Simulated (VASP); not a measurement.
Wanted: the native input for a VASP 6.6.1 run.

```
Task                   : relaxation of cell and atoms
Functional             : LDA
Potentials or basis    : VASP PAW LDA potentials, release 64 (Cu)
Cutoff                 : 600 eV
k mesh                 : 20 × 20 × 20
Occupations            : fermi-dirac, width 0.15 eV
Spin                   : no spin polarisation
Dipole correction      : no
Further INCAR settings : ALGO = Normal; EDIFF = 1e-07; IBRION = 2; EDIFFG = -0.001; NSW = 80; ISIF = 3
```

The structure of Cu lies in POSCAR:

```
Cu
1.0
    0.0000000000      1.7591730666      1.7591730666
    1.7591730666      0.0000000000      1.7591730666
    1.7591730666      1.7591730666      0.0000000000
Cu
1
Direct
    0.0000000000      0.0000000000      0.0000000000
```

The input as run:

INCAR

```
PREC = Accurate
ENCUT = 600
EDIFF = 1E-7
ISMEAR = -1
SIGMA = 0.15
LREAL = False
LASPH = True
NELM = 120
ALGO = Normal
ISIF = 3
LWAVE = False
LCHARG = False
IBRION = 2
NSW = 80
EDIFFG = -0.001
GGA_COMPAT = False
NELMIN = 4
```

KPOINTS

```
Automatic mesh
0
Gamma
  20 20 20
```

Potentials or basis: VASP PAW LDA potentials, release 64 (Cu).

Run with:

```bash
$ cat potpaw_LDA.64/Cu/POTCAR > POTCAR
$ mpirun -np 1 vasp_std > vasp.out
```

It gave:

```json
{"Relaxed volume": "10.94 Å³/atom", "Relaxed cell": "a = 2.492 Å, b = 2.492 Å, c = 2.492 Å, α = 60.00°, β = 60.00°, γ = 60.00°", "Space group after relaxing (to 0.1 Å)": "Fm-3m (No. 225)", "Energy gained by relaxing": "0.2 meV/atom", "Ionic steps": "11", "Pressure after relaxing": "0.0 GPa", "Band gap on the k mesh": "zero (an odd number of electrons rules out a gap without spin polarisation)"}
```

It took 88 s on 1 thread of Intel Xeon 8481C, on a shared host, peak memory 0.15 GiB.
